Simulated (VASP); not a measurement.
# W7S16 (a cell with a defect) in VASP: relaxation of the atoms with PBEsol

Aim: the relaxation of the atoms of W7S16 (a cell with a defect) with PBEsol.

Program: VASP 6.6.1. These are calculated values, not measurements. Logs are shortened: lines on timing, memory, paths and dates and some standing lists are left out, and cuts for length are marked.

**1. The cell of the first run**

The cell holds a defect, 23 atoms: a = 6.306 Å, b = 6.306 Å, c = 12.323 Å, α = 90.00°, β = 90.00°, γ = 120.00°.

**2. Relaxation of the atoms, PBEsol, collinear spin (atoms moved at random)**

INCAR reads:

```
SYSTEM = W7S16
ALGO = Normal
EDIFF = 1E-5
EDIFFG = -0.03
ENCUT = 350
GGA = PS
IBRION = 2
ISIF = 2
ISMEAR = 0
ISPIN = 2
ISYM = 0
KPAR = 4
LASPH = .TRUE.
LCHARG = .FALSE.
LMAXMIX = 4
LORBIT = 11
LREAL = Auto
LWAVE = .FALSE.
MAGMOM = 0 0 0 0 0 0 0 0 0 0 0 0.17 0.17 0.17 0 0 0 0 0 0.17 0.17 0.17 0
NELECT = 195.0
NELM = 120
NSW = 60
NUPDOWN = 1
PREC = Accurate
SIGMA = 0.03
```

KPOINTS reads:

```
k-points
0
G
  3 3 2
  0 0 0
```

POSCAR reads:

```
W7S16
1.0
    6.3064000000      0.0000000000      0.0000000000
   -3.1532000000      5.4615026064      0.0000000000
    0.0000000000      0.0000000000     12.3230000000
W S
7 16
Direct
    0.1639060000      0.8341390000      0.2478620000
    0.6671180000      0.3366510000      0.2550900000
    0.6791230000      0.8409100000      0.2521580000
    0.3322270000      0.1730680000      0.7526890000
    0.3440440000      0.6715840000      0.7503550000
    0.8274730000      0.1614240000      0.7511790000
    0.8381270000      0.6688860000      0.7451860000
    0.1690850000      0.3350220000      0.6223690000
    0.1604540000      0.8283650000      0.6219770000
    0.6600950000      0.3299980000      0.6236590000
    0.6708180000      0.8304150000      0.6264720000
    0.3390310000      0.1809840000      0.1223740000
    0.3354400000      0.6717210000      0.1223400000
    0.8303090000      0.1758130000      0.1219610000
    0.8305380000      0.6616940000      0.1244900000
    0.1658830000      0.3262580000      0.8789130000
    0.1661520000      0.8291450000      0.8742320000
    0.6675090000      0.3419460000      0.8779830000
    0.6702850000      0.8390180000      0.8780490000
    0.3270430000      0.1568760000      0.3773050000
    0.3276800000      0.6626330000      0.3714410000
    0.8291730000      0.1723270000      0.3793730000
    0.8295990000      0.6672130000      0.3771360000
```

Potentials or basis: VASP PAW PBE potentials, release 64 (W_sv, S).

Started as:

```console
$ cat potpaw_PBE.64/W_sv/POTCAR potpaw_PBE.64/S/POTCAR > POTCAR
$ mpirun -np 4 vasp_std > vasp.out
```

OUTCAR:

```text
SYSTEM = W7S16
   EDIFF = 1E-5
   EDIFFG = -0.03
   ENCUT = 350
   GGA = PS
   IBRION = 2
   ISIF = 2
   ISMEAR = 0
   ISPIN = 2
   ISYM = 0
   LASPH = .TRUE.
   LORBIT = 11
   LREAL = Auto
   NELECT = 195.0
   NELM = 120
   NSW = 60
   NUPDOWN = 1
   PREC = Accurate

 ion  position               nearest neighbor table
   1  0.164  0.834  0.248-  15 2.37  20 2.38  21 2.38  13 2.39  23 2.42  12 2.45   3 3.08   2 3.14
                             2 3.17   3 3.23
   2  0.667  0.337  0.255-  23 2.35  22 2.35  20 2.39  15 2.40  14 2.41  12 2.43   1 3.14   3 3.14
                             3 3.17   1 3.17
   3  0.679  0.841  0.252-  23 2.35  15 2.40  22 2.40  21 2.42  14 2.44  13 2.47   1 3.08   2 3.14
                             2 3.17   1 3.23
   4  0.332  0.173  0.753-  16 2.34   8 2.39  10 2.40  18 2.40  17 2.40   9 2.48   5 3.11   6 3.15
                             7 3.15   7 3.16   6 3.16   5 3.20
   5  0.344  0.672  0.750-  11 2.35  19 2.38  17 2.39   8 2.42   9 2.44  16 2.46   6 3.07   4 3.11
                             7 3.13   7 3.18   4 3.20   6 3.24
   6  0.827  0.161  0.751-  19 2.35  11 2.37  10 2.42  16 2.43  18 2.43   8 2.45   5 3.07   7 3.14
                             4 3.15   4 3.16   7 3.17   5 3.24
   7  0.838  0.669  0.745-  11 2.32   9 2.32  10 2.38  17 2.40  18 2.42  19 2.47   5 3.13   6 3.14
                             4 3.15   4 3.16   6 3.17   5 3.18
   8  0.169  0.335  0.622-   4 2.39   5 2.42   6 2.45
   9  0.160  0.828  0.622-   7 2.32   5 2.44   4 2.48
  10  0.660  0.330  0.624-   7 2.38   4 2.40   6 2.42
  11  0.671  0.830  0.626-   7 2.32   5 2.35   6 2.37
  12  0.339  0.181  0.122-   2 2.43   1 2.45
  13  0.335  0.672  0.122-   1 2.39   3 2.47
  14  0.830  0.176  0.122-   2 2.41   3 2.44
  15  0.831  0.662  0.124-   1 2.37   2 2.40   3 2.40
  16  0.166  0.326  0.879-   4 2.34   6 2.43   5 2.46
  17  0.166  0.829  0.874-   5 2.39   7 2.40   4 2.40
  18  0.668  0.342  0.878-   4 2.40   7 2.42   6 2.43
  19  0.670  0.839  0.878-   6 2.35   5 2.38   7 2.47
  20  0.327  0.157  0.377-   1 2.38   2 2.39
  21  0.328  0.663  0.371-   1 2.38   3 2.42
  22  0.829  0.172  0.379-   2 2.35   3 2.40
  23  0.830  0.667  0.377-   3 2.35   2 2.35   1 2.42

IMPORTANT INFORMATION: All symmetrisations will be switched off!
NOSYMM: (Re-)initialisation of all symmetry stuff for point group C_1.

----------------------------------------------------------------------------------------

                                     Primitive cell

  volume of cell :     424.4339

  direct lattice vectors                    reciprocal lattice vectors
     6.306400000  0.000000000  0.000000000     0.158569073  0.091549897  0.000000000
    -3.153200000  5.461502606  0.000000000     0.000000000  0.183099794  0.000000000
     0.000000000  0.000000000 12.323000000     0.000000000  0.000000000  0.081149071

  length of vectors
     6.306400000  6.306400000 12.323000000     0.183099794  0.183099794  0.081149071

  position of ions in fractional coordinates (direct lattice)
     0.163906000  0.834139000  0.247862000
     0.667118000  0.336651000  0.255090000
     0.679123000  0.840910000  0.252158000
     0.332227000  0.173068000  0.752689000
     0.344044000  0.671584000  0.750355000
     0.827473000  0.161424000  0.751179000
[... 15 lines left out ...]
     0.829173000  0.172327000  0.379373000
     0.829599000  0.667213000  0.377136000

  ion indices of the primitive-cell ions
   primitive index   ion index
                 1           1
                 2           2
                 3           3
                 4           4
                 5           5
                 6           6
[... 15 lines left out ...]
                22          22
                23          23

----------------------------------------------------------------------------------------

 KPOINTS: k-points

Automatic generation of k-mesh.
 Grid dimensions read from file:
 generate k-points for:    3    3    2

 Generating k-lattice:

  Cartesian coordinates                     Fractional coordinates (reciprocal lattice)
     0.052856358  0.030516632  0.000000000     0.333333333  0.000000000  0.000000000
     0.000000000  0.061033265  0.000000000     0.000000000  0.333333333  0.000000000
     0.000000000  0.000000000  0.040574535     0.000000000  0.000000000  0.500000000
[... 42 lines left out ...]
   EDIFF  = 0.1E-04   stopping-criterion for ELM
   LREAL  =      T    real-space projection
   EDIFFG = -.3E-01   stopping-criterion for IOM
   NSW    =     60    number of steps for IOM
   IBRION =      2    ionic relax: 0-MD 1-quasi-New 2-CG
   NFREE  =      1    steps in history (QN), initial steepest desc. (CG)
   ISIF   =      2    stress and relaxation
   ISYM   =      0    0-nonsym 1-usesym 2-fastsym
   POTIM  = 0.5000    time-step for ionic-motion
   TEBEG  =    0.0;   TEEND  =   0.0 temperature during run
   PSTRESS=    0.0 pullay stress
   NELECT =     195.0000    total number of electrons
   NUPDOWN=       1.0000    fix difference up-down
   EMIN   =  10.00;   EMAX   =-10.00  energy-range for DOS
   EFERMI =   0.00;   METHOD = LEGACY
   ISMEAR =     0;   SIGMA  =   0.03  broadening in eV -4-tet -1-fermi 0-gaus
   EFERMI_NEDOS =   21; number of points for ismear=-14 and -15
   IALGO  =     38    algorithm
   IMIX   =      4    mixing-type and parameters
     AMIX     =   0.40;   BMIX     =  1.00
     AMIX_MAG =   1.60;   BMIX_MAG =  1.00
  volume/ion in A,a.u.               =      18.45       124.53
  Fermi-wavevector in a.u.,A,eV,Ry     =   1.263232  2.387162 21.711554  1.595754
  Thomas-Fermi vector in A             =   2.396599
   LORBIT       =     11    0 simple, 1 ext, 2 COOP (PROOUT), +10 PAW based schemes
   GGA     = PS    functional components
   LHFCALC =     F    Hartree Fock is set to
   AEXX    =    0.0000 exact exchange contribution
   IVDW    =     0    specifies the selected vdW correction
   LEPSILON=     F    determine dielectric tensor
   LRPA    =     F    only Hartree local field effects (RPA)
 conjugate gradient relaxation of ions
 spin polarized calculation
 Gauss-broadening in eV      SIGMA  =   0.03
  energy-cutoff  :      350.00
  volume of cell :      424.43
 maximum number of plane-waves:      6374
 NGX is ok and might be reduce to    40
   NGX = 19   NGY = 19   NGZ = 37

--------------------------------------- Ionic step        1  -------------------------------------------

 number of electron     194.9999995 magnetization       1.0000173

 Free energy of the ion-electron system (eV)
  ---------------------------------------------------
  ext. energy  EPLUGINS =         0.00000000
  ---------------------------------------------------
  free energy    TOTEN  =      -174.49540100 eV

  energy without entropy =     -174.48963128  energy(sigma->0) =     -174.49251614

------------------------ aborting loop because EDIFF is reached ----------------------------------------

  FORCE on cell =-STRESS in cart. coord.  units (eV):
  Direction    XX          YY          ZZ          XY          YZ          ZX
  --------------------------------------------------------------------------------------
  -------------------------------------------------------------------------------------
  Total        9.8697464      9.0407184     10.0972939     -0.0402206     -0.4689836      0.9446728
  in kB       37.2568789     34.1274167     38.1158381     -0.1518268     -1.7703461      3.5660045
  external PRESSURE =      36.5000446 kB  Pullay stress =       0.0000000 kB
[... 152 lines left out ...]
  FREE ENERGIE OF THE ION-ELECTRON SYSTEM (eV)
  ---------------------------------------------------
  free  energy   TOTEN  =      -174.9597394463 eV

  energy  without entropy=     -174.9528314229  energy(sigma->0) =     -174.95628543

[... ionic steps 4 to 40 ...]

--------------------------------------- Ionic step       41  -------------------------------------------

 number of electron     194.9999994 magnetization       1.0000000

------------------------ aborting loop because EDIFF is reached ----------------------------------------
[... 109 lines left out ...]
--------------------------------------- Ionic step       43  -------------------------------------------

 number of electron     194.9999994 magnetization       1.0000000

 Free energy of the ion-electron system (eV)
  ---------------------------------------------------
  ext. energy  EPLUGINS =         0.00000000
  ---------------------------------------------------
  free energy    TOTEN  =      -175.23251738 eV

  energy without entropy =     -175.23164025  energy(sigma->0) =     -175.23207881

 E-fermi :   6.9639     XC(G=0): -10.8830

 val. band max:        7.1940606017   @ k =   0.3333  -0.0000   0.5000
 cond. band min:       7.1207057328   @ k =   0.3333   0.3333   0.0000
 fundamental gap:     -0.0733548689
 Fermi energy:         7.2229728854

 spin component 1

 k-point     1 :       0.0000    0.0000    0.0000
  band No.  band energies     occupation
      1     -68.1944      1.00000
      2     -68.1777      1.00000
      3     -68.1774      1.00000
      4     -68.1605      1.00000
      5     -67.5874      1.00000
      6     -67.5750      1.00000
[... 1109 lines left out ...]
    108       8.6245      0.00000
    109       8.6809      0.00000
 Fermi energy:         6.9638993139

 spin component 2

 k-point     1 :       0.0000    0.0000    0.0000
  band No.  band energies     occupation
      1     -68.1934      1.00000
      2     -68.1767      1.00000
      3     -68.1764      1.00000
      4     -68.1590      1.00000
      5     -67.5334      1.00000
      6     -67.5216      1.00000
[... 1109 lines left out ...]
    108       8.6333      0.00000
    109       8.6987      0.00000
 [bands above 109 left out]

------------------------ aborting loop because EDIFF is reached ----------------------------------------

  FORCE on cell =-STRESS in cart. coord.  units (eV):
  Direction    XX          YY          ZZ          XY          YZ          ZX
  --------------------------------------------------------------------------------------
  -------------------------------------------------------------------------------------
  Total       10.7983332     11.0756429     12.0200107     -0.0860383     -0.3882920      0.2711151
  in kB       40.7621608     41.8089652     45.3738186     -0.3247823     -1.4657468      1.0234207
  external PRESSURE =      42.6483149 kB  Pullay stress =       0.0000000 kB
[... 38 lines left out ...]
  FREE ENERGIE OF THE ION-ELECTRON SYSTEM (eV)
  ---------------------------------------------------
  free  energy   TOTEN  =      -175.2325173788 eV

  energy  without entropy=     -175.2316402486  energy(sigma->0) =     -175.23207881

 reached required accuracy - stopping structural energy minimisation

 total charge

# of ion       s       p       d       tot
------------------------------------------
    1        2.343   6.343   3.387  12.072
    2        2.347   6.350   3.400  12.097
    3        2.347   6.350   3.397  12.094
    4        2.326   6.338   3.436  12.099
    5        2.326   6.338   3.436  12.100
    6        2.326   6.338   3.436  12.100
[... 15 lines left out ...]
   22        1.364   2.314   0.000   3.678
   23        1.352   2.352   0.000   3.704
--------------------------------------------------
tot         38.081  81.788  23.928 143.797

 magnetization (x)

# of ion       s       p       d       tot
------------------------------------------
    1        0.002   0.002   0.132   0.136
    2        0.002   0.007   0.109   0.117
    3        0.002   0.007   0.107   0.116
    4        0.000   0.000   0.002   0.002
    5        0.000   0.000   0.003   0.003
    6        0.000   0.000   0.001   0.001
[... 15 lines left out ...]
   22        0.001   0.025   0.000   0.027
   23        0.000   0.010   0.000   0.010
--------------------------------------------------
tot          0.021   0.301   0.357   0.679
```

Wall time 1.9 h (4 MPI ranks of Intel Xeon Platinum 8488C (Sapphire Rapids), shared host); peak memory 0.7 GiB.

What came out:

```yaml
Free_energy: -175.2325 eV
Energy_gained_by_relaxing: 32.0 meV/atom
Ionic_steps: 43
Largest_force_after_relaxing: 0.026 eV/Å
Net_moment: 1.00 μB per cell
Site_moments: W +0.14, +0.12, +0.00 (each value once); S +0.00, +0.05, +0.07, +0.03, +0.01, +0.06 (each value once) μB
Valence_electrons_inside_the_program's_atomic_spheres: W 12.07, 12.10, 12.09 (each value once); S 3.71, 3.70, 3.69, 3.68 (each value once)
```

Forces in eV/Å, atoms in the order of the input:
```
W   -0.015  0.001 -0.005
W   -0.005  0.006 -0.009
W   -0.014  0.009  0.006
W   -0.006  0.007 -0.007
W    0.002 -0.002 -0.005
W   -0.001  0.003 -0.005
W    0.003 -0.002 -0.001
S   -0.002 -0.004  0.001
S   -0.004 -0.005  0.010
S   -0.004 -0.005 -0.002
S    0.007 -0.002 -0.005
S    0.011  0.015  0.003
S   -0.007 -0.009  0.017
S   -0.007 -0.013 -0.012
S    0.007  0.000  0.004
S    0.003 -0.002  0.004
S    0.000 -0.002  0.002
S   -0.005  0.013  0.005
S    0.003  0.002  0.004
S    0.008 -0.011 -0.006
S    0.003  0.003  0.014
S    0.023  0.007 -0.009
S    0.001 -0.010 -0.005
```

Step by step:
| step | energy change (eV) | largest force (eV/Å) | pressure (GPa) |
| --- | --- | --- | --- |
| 1 | 0.0000 | 2.1050 | 3.65 |
| 3 | -0.4643 | 0.6874 | 3.42 |
| 5 | -0.5559 | 0.4989 | 3.92 |
| 7 | -0.5870 | 0.2597 | 4.05 |
| 9 | -0.5995 | 0.1433 | 3.93 |
| 11 | -0.6057 | 0.1338 | 3.81 |
| 13 | -0.6116 | 0.1399 | 3.91 |
| 15 | -0.6190 | 0.1956 | 4.00 |
| 17 | -0.6252 | 0.2890 | 4.14 |
| 19 | -0.6318 | 0.4186 | 4.21 |
| 21 | -0.6436 | 0.3562 | 4.15 |
| 23 | -0.6512 | 0.5976 | 3.86 |
| 25 | -0.6741 | 0.3021 | 3.97 |
| 27 | -0.7004 | 0.3407 | 3.86 |
| 29 | -0.7168 | 0.1678 | 4.03 |
| 31 | -0.7292 | 0.1270 | 4.33 |
| 33 | -0.7320 | 0.0895 | 4.30 |
| 35 | -0.7345 | 0.0511 | 4.22 |
| 37 | -0.7356 | 0.0392 | 4.24 |
| 39 | -0.7363 | 0.0431 | 4.30 |
| 41 | -0.7367 | 0.0396 | 4.29 |
| 43 | -0.7371 | 0.0259 | 4.26 |

Final structure:
```
W S
1.0
     6.30640    0.00000    0.00000
    -3.15320    5.46150    0.00000
     0.00000    0.00000   12.32300
W S
7 16
Direct
  0.18206 0.84245 0.25009
  0.65663 0.32633 0.24868
  0.65668 0.83436 0.25179
  0.33328 0.16734 0.74999
  0.33318 0.66757 0.75054
  0.83352 0.16751 0.75022
  0.83353 0.66760 0.75023
  0.16686 0.33452 0.62298
  0.16679 0.83363 0.62280
  0.66727 0.33445 0.62309
  0.66603 0.83387 0.62283
  0.31023 0.19651 0.14058
  0.35881 0.71871 0.11033
  0.83360 0.18327 0.12827
  0.83882 0.67532 0.12717
  0.16674 0.33396 0.87749
  0.16664 0.83487 0.87762
  0.66621 0.33367 0.87768
  0.66713 0.83442 0.87740
  0.35504 0.14379 0.38891
  0.30802 0.61413 0.35823
  0.82508 0.15073 0.37456
  0.83894 0.66710 0.37312
```

Caveat: the k points lie up to 0.38 Å⁻¹ apart; the cell differs from its parent crystal (atoms moved at random); the cell is charged against a uniform background, so pressure and absolute levels hang on convention; the PAW data sets were made with another functional, which shifts forces and pressure a little; spin-orbit coupling is left out, which moves the levels of the heavy elements; the total moment is fixed, so each spin has its own Fermi level.
